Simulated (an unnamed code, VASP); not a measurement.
# Two plane-wave programs on MgC6

INCAR

```
  PREC = Accurate
  ENCUT = 600
  EDIFF = 1E-7
  ISMEAR = 0
  SIGMA = 0.1
  LREAL = False
  LASPH = True
  NELM = 80
  ALGO = Fast
  ISIF = 3
  LWAVE = False
  LCHARG = False
  GGA = PE
  IVDW = 12
  IBRION = 2
  NSW = 100
  EDIFFG = -0.01
```

Contents of KPOINTS:

```
Automatic mesh
0
Gamma
  12 12 10
```

The input POSCAR:

```
MgC6
1.0
    4.3642241850      0.0000000000      0.0000000000
   -2.1821120925      3.7795290121      0.0000000000
    0.0000000000      0.0000000000      3.6915608226
Mg C
1 6
Direct
    0.0000000000      0.0000000000      0.5000000000
    0.3352929607      0.3352929607      0.0000000000
    0.0000000000      0.6647070393      0.0000000000
    0.6647070393      0.0000000000      0.0000000000
    0.0000000000      0.3352929607      0.0000000000
    0.6647070393      0.6647070393      0.0000000000
    0.3352929607      0.0000000000      0.0000000000
```

Input for the unnamed code:

```yaml
crystal:
  lattice:
    - [4.364224185, 0.0, 0.0]
    - [-2.1821120925, 3.7795290121, 0.0]
    - [0.0, 0.0, 3.6915608226]
  atoms:
    - { symbol: Mg, position: [0.0, 0.0, 0.5] }
    - { symbol: C, position: [0.3352929607, 0.3352929607, 0.0] }
    - { symbol: C, position: [0.0, 0.6647070393, 0.0] }
    - { symbol: C, position: [0.6647070393, 0.0, 0.0] }
    - { symbol: C, position: [0.0, 0.3352929607, 0.0] }
    - { symbol: C, position: [0.6647070393, 0.6647070393, 0.0] }
    - { symbol: C, position: [0.3352929607, 0.0, 0.0] }
basis:
  ecutwfc: 420
kpoints:
  mp_grid: { grid: [12, 12, 10] }
hamiltonian:
  xc: pbe
  dispersion: d3bj
scf:
  occupations: { method: gaussian, width: 0.1 }
output:
  forces: true
  stress: true
  eigenvalues: true
relax:
  adjacent_minimum: "off"
  f_tol: 0.01
  max_steps: 80
  cell: { stress_tol: 0.05 }
```

Alike in both runs: task relaxation of cell and atoms; functional PBE; dispersion D3(BJ); k mesh 12 × 12 × 10; occupations gaussian, width 0.1 eV; no spin polarisation.

```csv
,VASP,unnamed code
version,VASP 6.6.1,unnamed code
potentials or method,"VASP PAW PBE potentials, release 64 (Mg, C)","scalar-relativistic, plane waves, PAW"
plane-wave cutoff (eV),600,420
valence electrons in the cell,26,34
```

The unnamed code gave:

```
gap on the k mesh at the Fermi level, each at its own relaxed structure (eV)  : none
relaxed volume (Å³/atom)                                                      : 8.90
relaxed length of the cell vector where the two differ most in proportion (Å) : 3.797
```

Q: Estimate VASP's values.

A: gap on the k mesh at the Fermi level, each at its own relaxed structure (eV): none; relaxed volume (Å³/atom): 8.85; relaxed length of the cell vector where the two differ most in proportion (Å): 3.776.

A gap of «none» marks a metal or a gap that the smearing closes. VASP's potentials hold 26 valence electrons a cell and the unnamed code's 34, so a difference there can come from the potentials and not from the codes.

Cost of the runs:

- unnamed code: 50 s of wall time on 1 thread of an Intel Xeon 6975P-C (Granite Rapids), started by `dft run input.yaml --threads 1 --pin off --max-ram 2048MiB --backend cpu --events-out ev --progress --plain --runs-dir out`.

Each time is that of a single run on a shared host, so it is rough. The unnamed code's time covers its whole relaxation, of 10 steps. The unnamed code was a development build. These times show the scale of the cost.
